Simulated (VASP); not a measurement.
# WS2: single point with PBE

WS2, a slab with vacuum:

```xyz
6
Lattice="3.1832 0.0000 0.0000 -1.5916 2.7567 0.0000 0.0000 0.0000 23.6688" Properties=species:S:1:pos:R:3 pbc="T T T"
W     0.0000    1.8378   15.0845
W     1.5916    0.9189    8.5842
S     0.0000    1.8378    7.0253
S     1.5916    0.9189   13.5253
S     0.0000    1.8378   10.1434
S     1.5916    0.9189   16.6435
```

```
Program                : VASP 6.6.1
Task                   : single point
Functional             : PBE
Potentials or basis    : VASP PAW PBE potentials, release 64 (W_sv, S)
Cutoff                 : 500 eV
k mesh                 : 18 × 18 × 2
Occupations            : gaussian, width 0.05 eV
Spin                   : no spin polarisation
Dipole correction      : no
Further INCAR settings : ALGO = Normal; EDIFF = 1e-06; NBANDS = 35
```

| Quantity | Value |
| --- | --- |
| Largest force | 0.275 eV/Å |
| Band gap on the k mesh | 1.48 eV (least direct gap 1.77 eV) |

Forces on the atoms (eV/Å):
```
W    0.000  0.000  0.013
W    0.000  0.000 -0.013
S    0.000  0.000 -0.275
S    0.000  0.000 -0.229
S    0.000  0.000  0.229
S    0.000  0.000  0.275
```

Levels at points of the mesh, in eV from the valence-band top:
```csv
k point,band 24,band 25,band 26,band 27,band 28,band 29
"(0.00, 0.00, 0.00)",-1.97,-0.48,0.00,2.58,2.58,2.58
"(0.50, 0.00, 0.00)",-1.59,-1.27,-1.22,2.53,2.54,2.96
"(0.00, 0.00, 0.50)",-1.97,-0.48,0.00,2.58,2.58,2.58
"(0.50, 0.00, 0.50)",-1.59,-1.27,-1.22,2.53,2.54,2.96
```

Wall time 12 min on 1 thread of AMD EPYC 7R43 64-Core Processor (Zen 3), with other jobs on the host, peak memory 0.55 GiB.

Caveat: there is no dipole correction, which matters where the two faces differ; spin-orbit coupling is left out, which moves the levels of the heavy elements.
